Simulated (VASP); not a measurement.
# GaSb (I-4m2) in VASP: further runs, part 2 of 3

VASP 6.6.1. Earlier steps stand in the parts before.

## (4) Single point, PBE

This run uses another cell than the first one, of 22.92 Å³/atom.

INCAR reads:

```
SYSTEM = GaSb
ALGO = Normal
EDIFF = 1E-6
ENCUT = 520
GGA = PE
ISIF = 2
ISMEAR = 0
LASPH = .True.
LCHARG = .True.
LELF = .True.
LREAL = .False.
LVHAR = .True.
LWAVE = .False.
NBANDS = 16
NELM = 80
PREC = Accurate
SIGMA = 0.15
```

KPOINTS reads:

```
k-points
0
Gamma
  16 16 16
  0 0 0
```

POSCAR reads:

```
GaSb
1.0
   -2.6274500000      2.6274500000      1.6601500000
    2.6274500000     -2.6274500000      1.6601500000
    2.6274500000      2.6274500000     -1.6601500000
Ga Sb
1 1
Direct
    0.2500000000      0.7500000000      0.5000000000
    0.0000000000      0.0000000000      0.0000000000
```

Potentials or basis: VASP PAW PBE potentials, release 64 (Ga_d, Sb).

Run with:

```console
$ cat potpaw_PBE.64/Ga_d/POTCAR potpaw_PBE.64/Sb/POTCAR > POTCAR
$ mpirun -np 1 vasp_std > vasp.out
```

OUTCAR:

```text
SYSTEM = GaSb
   EDIFF = 1E-6
   ENCUT = 520
   GGA = PE
   ISIF = 2
   ISMEAR = 0
   LASPH = .True.
   LREAL = .False.
   NELM = 80
   PREC = Accurate

 ion  position               nearest neighbor table
   1  0.250  0.750  0.500-   2 2.76   2 2.76   2 2.76   2 2.76
   2  0.000  0.000  0.000-   1 2.76   1 2.76   1 2.76   1 2.76

  LATTYP: Found a body centered tetragonal cell.
 ALAT       =     5.2549000000
 C/A-ratio  =     0.6318483701

  Lattice vectors:

 A1 = (  -2.6274500000,   2.6274500000,   1.6601500000)
 A2 = (   2.6274500000,  -2.6274500000,   1.6601500000)
 A3 = (   2.6274500000,   2.6274500000,  -1.6601500000)

Analysis of symmetry for initial positions (statically):
=====================================================================
 Subroutine PRICEL returns:
 Original cell was already a primitive cell.

 Routine SETGRP: Setting up the symmetry group for a
 body centered tetragonal supercell.

 Subroutine GETGRP returns: Found  8 space group operations
 (whereof  8 operations were pure point group operations)
 out of a pool of 16 trial point group operations.

The static configuration has the point symmetry D_2d.

Analysis of symmetry for dynamics (positions and initial velocities):
=====================================================================
 Subroutine PRICEL returns:
 Original cell was already a primitive cell.

 Routine SETGRP: Setting up the symmetry group for a
 body centered tetragonal supercell.

 Subroutine GETGRP returns: Found  8 space group operations
 (whereof  8 operations were pure point group operations)
 out of a pool of 16 trial point group operations.

The dynamic configuration has the point symmetry D_2d.

 Subroutine INISYM returns: Found  8 space group operations
 (whereof  8 operations are pure point group operations),
 and found     1 'primitive' translations

----------------------------------------------------------------------------------------

                                     Primitive cell

  volume of cell :      45.8433

  direct lattice vectors                    reciprocal lattice vectors
    -2.627450000  2.627450000  1.660150000     0.000000000  0.190298578  0.301177604
     2.627450000 -2.627450000  1.660150000     0.190298578  0.000000000  0.301177604
     2.627450000  2.627450000 -1.660150000     0.190298578  0.190298578  0.000000000

  length of vectors
     4.069777024  4.069777024  4.069777024     0.356260436  0.356260436  0.269122831

  position of ions in fractional coordinates (direct lattice)
     0.250000000  0.750000000  0.500000000
     0.000000000  0.000000000  0.000000000

  ion indices of the primitive-cell ions
   primitive index   ion index
                 1           1
                 2           2

----------------------------------------------------------------------------------------

 KPOINTS: k-points

Automatic generation of k-mesh.
 Grid dimensions read from file:
 generate k-points for:   16   16   16

 Generating k-lattice:

  Cartesian coordinates                     Fractional coordinates (reciprocal lattice)
     0.000000000  0.011893661  0.018823600     0.062500000  0.000000000  0.000000000
     0.011893661  0.000000000  0.018823600     0.000000000  0.062500000  0.000000000
     0.011893661  0.011893661  0.000000000     0.000000000  0.000000000  0.062500000

  Length of vectors
     0.022266277  0.022266277  0.016820177

  Shift w.r.t. Gamma in fractional coordinates (k-lattice)
     0.000000000  0.000000000  0.000000000

 Subroutine IBZKPT returns following result:
 ===========================================

 Found    349 irreducible k-points:

 Following reciprocal coordinates:
            Coordinates               Weight
  0.000000  0.000000  0.000000      1.000000
  0.062500  0.000000  0.000000      8.000000
  0.125000  0.000000  0.000000      8.000000
  0.187500  0.000000  0.000000      8.000000
  0.250000  0.000000  0.000000      8.000000
  0.312500 -0.000000  0.000000      8.000000
[... 16 lines left out ...]
 -0.125000  0.062500  0.000000     16.000000
 -0.062500  0.062500  0.000000      4.000000
 [... further k-points ...]
   k-points           NKPTS =    349   k-points in BZ     NKDIM =    349   number of bands    NBANDS=     16
   number of dos      NEDOS =    301   number of ions     NIONS =      2
   total plane-waves  NPLWV =  27000
   dimension x,y,z NGX =    30 NGY =   30 NGZ =   30
   dimension x,y,z NGXF=    60 NGYF=   60 NGZF=   60
   ions per type =               1   1
   NGX,Y,Z   is equivalent  to a cutoff of  12.25, 12.25, 12.25 a.u.
   NGXF,Y,Z  is equivalent  to a cutoff of  24.51, 24.51, 24.51 a.u.
 SYSTEM =  GaSb
   PREC   = accura    normal or accurate (medium, high low for compatibility)
   ISTART =      0    job   : 0-new  1-cont  2-samecut
   ICHARG =      2    charge: 1-file 2-atom 10-const
   ISPIN  =      1    spin polarized calculation?
   LNONCOLLINEAR =      F non collinear calculations
   LSORBIT =      F    spin-orbit coupling
   LASPH  =      T    aspherical Exc in radial PAW
   ENCUT  =  520.0 eV  38.22 Ry    6.18 a.u.   7.57  7.57  7.57*2*pi/ulx,y,z
   NELM   =     80;   NELMIN=  2; NELMDL= -5     # of ELM steps
   EDIFF  = 0.1E-05   stopping-criterion for ELM
   LREAL  =      F    real-space projection
   EDIFFG = 0.1E-04   stopping-criterion for IOM
   NSW    =      0    number of steps for IOM
   IBRION =     -1    ionic relax: 0-MD 1-quasi-New 2-CG
   NFREE  =      0    steps in history (QN), initial steepest desc. (CG)
   ISIF   =      2    stress and relaxation
   ISYM   =      2    0-nonsym 1-usesym 2-fastsym
   POTIM  = 0.5000    time-step for ionic-motion
   TEBEG  =    0.0;   TEEND  =   0.0 temperature during run
   PSTRESS=    0.0 pullay stress
   NELECT =      18.0000    total number of electrons
   NUPDOWN=      -1.0000    fix difference up-down
   EMIN   =  10.00;   EMAX   =-10.00  energy-range for DOS
   EFERMI =   0.00;   METHOD = LEGACY
   ISMEAR =     0;   SIGMA  =   0.15  broadening in eV -4-tet -1-fermi 0-gaus
   EFERMI_NEDOS =   21; number of points for ismear=-14 and -15
   IALGO  =     38    algorithm
   IMIX   =      4    mixing-type and parameters
     AMIX     =   0.40;   BMIX     =  1.00
     AMIX_MAG =   1.60;   BMIX_MAG =  1.00
  volume/ion in A,a.u.               =      22.92       154.68
  Fermi-wavevector in a.u.,A,eV,Ry     =   1.198782  2.265370 19.552641  1.437079
  Thomas-Fermi vector in A             =   2.334662
   LORBIT       =      0    0 simple, 1 ext, 2 COOP (PROOUT), +10 PAW based schemes
   GGA     = PE    functional components
   LHFCALC =     F    Hartree Fock is set to
   AEXX    =    0.0000 exact exchange contribution
   IVDW    =     0    specifies the selected vdW correction
   LEPSILON=     F    determine dielectric tensor
   LRPA    =     F    only Hartree local field effects (RPA)
 non-spin polarized calculation
 Gauss-broadening in eV      SIGMA  =   0.15
  energy-cutoff  :      520.00
  volume of cell :       45.84
 maximum number of plane-waves:      1252
   NGX = 15   NGY = 15   NGZ = 15

 number of electron      17.9999995 magnetization

 Free energy of the ion-electron system (eV)
  ---------------------------------------------------
  ext. energy  EPLUGINS =         0.00000000
  ---------------------------------------------------
  free energy    TOTEN  =        -6.90536118 eV

  energy without entropy =       -6.89637336  energy(sigma->0) =       -6.90086727

 E-fermi :   7.1744     XC(G=0): -10.4569

 val. band max:        7.1636908603   @ k =   0.5000   0.1250   0.0000
 cond. band min:       7.1757323583   @ k =  -0.4375  -0.4375   0.3125
 fundamental gap:      0.0120414981
 Fermi energy:         7.1743809525

 k-point     1 :       0.0000    0.0000    0.0000
  band No.  band energies     occupation
      1      -7.8847      2.00000
      2      -7.8215      2.00000
      3      -7.8114      2.00000
      4      -7.8029      2.00000
      5      -7.8029      2.00000
      6      -5.1736      2.00000
[... 8 lines left out ...]
     15      16.4107      0.00000
     16      17.3941      0.00000
[... 419 lines left out ...]
 k-point    24 :      -0.0625    0.0625    0.0000
  band No.  band energies     occupation
      1      -7.8841      2.00000
      2      -7.8226      2.00000
      3      -7.8109      2.00000
      4      -7.8030      2.00000
      5      -7.8021      2.00000
      6      -5.1342      2.00000
[... 8 lines left out ...]
     15      16.2355      0.00000
     16      17.2512      0.00000

 [... further k-points ...]

------------------------ aborting loop because EDIFF is reached ----------------------------------------

  FORCE on cell =-STRESS in cart. coord.  units (eV):
  Direction    XX          YY          ZZ          XY          YZ          ZX
  --------------------------------------------------------------------------------------
  -------------------------------------------------------------------------------------
  Total        1.8138334      1.8138334      0.1682538      0.0000000      0.0000000      0.0000000
  in kB       63.3916018     63.3916018      5.8802950      0.0000000      0.0000000      0.0000000
  external PRESSURE =      44.2211662 kB  Pullay stress =       0.0000000 kB

 VOLUME and BASIS-vectors are now :
 -----------------------------------------------------------------------------
  energy-cutoff  :      520.00
  volume of cell :       45.84
      direct lattice vectors                 reciprocal lattice vectors
    -2.627450000  2.627450000  1.660150000     0.000000000  0.190298578  0.301177604
     2.627450000 -2.627450000  1.660150000     0.190298578  0.000000000  0.301177604
     2.627450000  2.627450000 -1.660150000     0.190298578  0.190298578  0.000000000

 POSITION                                       TOTAL-FORCE (eV/Angst)
 -----------------------------------------------------------------------------------
      2.62745     -0.00000      0.83008         0.000000     -0.000000     -0.000000
      0.00000      0.00000      0.00000        -0.000000      0.000000      0.000000
 -----------------------------------------------------------------------------------
    total drift:                                0.000001     -0.000001      0.000000

  FREE ENERGIE OF THE ION-ELECTRON SYSTEM (eV)
  ---------------------------------------------------
  free  energy   TOTEN  =        -6.9053611796 eV

  energy  without entropy=       -6.8963733622  energy(sigma->0) =       -6.90086727
```

stdout:

```text
POSCAR found type information on POSCAR GaSb
 POSCAR found :  2 types and       2 ions
 scaLAPACK will be used
 LDA part: xc-table for (Slater+PW92), standard interpolation
 POSCAR, INCAR and KPOINTS ok, starting setup
 FFT: planning ... GRIDC
 FFT: planning ... GRID_SOFT
 FFT: planning ... GRID
 WAVECAR not read
 entering main loop
```

Wall time 3.9 min (1 thread of Intel Xeon 6975P-C (Granite Rapids), shared host); peak memory 0.38 GiB.

What came out:

```
Free energy            : -6.9054 eV
Pressure               : 4.4 GPa
Band gap on the k mesh : zero (bands 9 and 10 overlap by 5.28 eV)
```

Caveat: the stress differs along the axes, from 1 to 6 GPa; spin-orbit coupling is left out, which moves the levels of the heavy elements.

## (5) Single point, PBE

This run uses another cell than the first one, of 26.26 Å³/atom.

INCAR reads:

```
SYSTEM = GaSb
PREC     = Accurate       ! precision mode
ENCUT    = 520            ! plane-wave cutoff, eV
EDIFF    = 1E-6           ! SCF threshold, eV
ISMEAR   = 0              ! smearing method
SIGMA    = 0.15           ! smearing width, eV
LREAL    = .False.        ! projectors in reciprocal space
LASPH    = .True.         ! aspherical terms in the spheres
NELM     = 80             ! most SCF steps
ALGO     = Normal         ! electronic algorithm
ISIF     = 2              ! what is computed and relaxed
LWAVE    = .False.        ! write WAVECAR
LCHARG   = .False.        ! write CHGCAR
GGA      = PE             ! functional
NBANDS   = 16             ! bands
```

KPOINTS reads:

```
Automatic mesh
0
Gamma
  16 16 16
  0 0 0
```

POSCAR reads:

```
GaSb
1.0
   -2.8579500000      2.8579500000      1.6074500000
    2.8579500000     -2.8579500000      1.6074500000
    2.8579500000      2.8579500000     -1.6074500000
Ga Sb
1 1
Direct
    0.2500000000      0.7500000000      0.5000000000
    0.0000000000      0.0000000000      0.0000000000
```

Run with:

```console
$ cat potpaw_PBE.64/Ga_d/POTCAR potpaw_PBE.64/Sb/POTCAR > POTCAR
$ mpirun -np 1 vasp_std > vasp.out
```

Wall time 65 s (1 thread of Intel Xeon 6975P-C (Granite Rapids), shared host); peak memory 0.41 GiB.

It converged, with:

```
Free energy            : -6.9440 eV
Pressure               : -3.5 GPa
Band gap on the k mesh : zero (bands 9 and 10 overlap by 4.24 eV)
```

Stress tensor (GPa, compression positive):
```
-3.81  0.00  0.00
 0.00 -3.81  0.00
 0.00  0.00 -2.94
```

Levels at points of the mesh, in eV from the Fermi level:
```
           k point  band 6  band 7  band 8  band 9  band 10  band 11  band 12  band 13
(0.00, 0.00, 0.00)  -11.35   -3.41   -1.74   -1.74     3.50     4.84     6.51     6.51
(0.50, 0.00, 0.00)   -8.04   -5.16   -2.46   -1.21    -1.04     2.57     2.99     4.71
(0.50, 0.50, 0.00)  -10.12   -7.55   -0.11    1.68     1.75     2.06     4.49     6.63
(0.50, 0.50, 0.50)   -9.23   -5.78   -4.48   -4.48     3.60     5.21     9.24     9.24
```

Caveat: the cell stands under tension; spin-orbit coupling is left out, which moves the levels of the heavy elements.

(Continued in part 3 of 3.)

The gap in the log of VASP goes by the Fermi energy; the results here count the filled bands.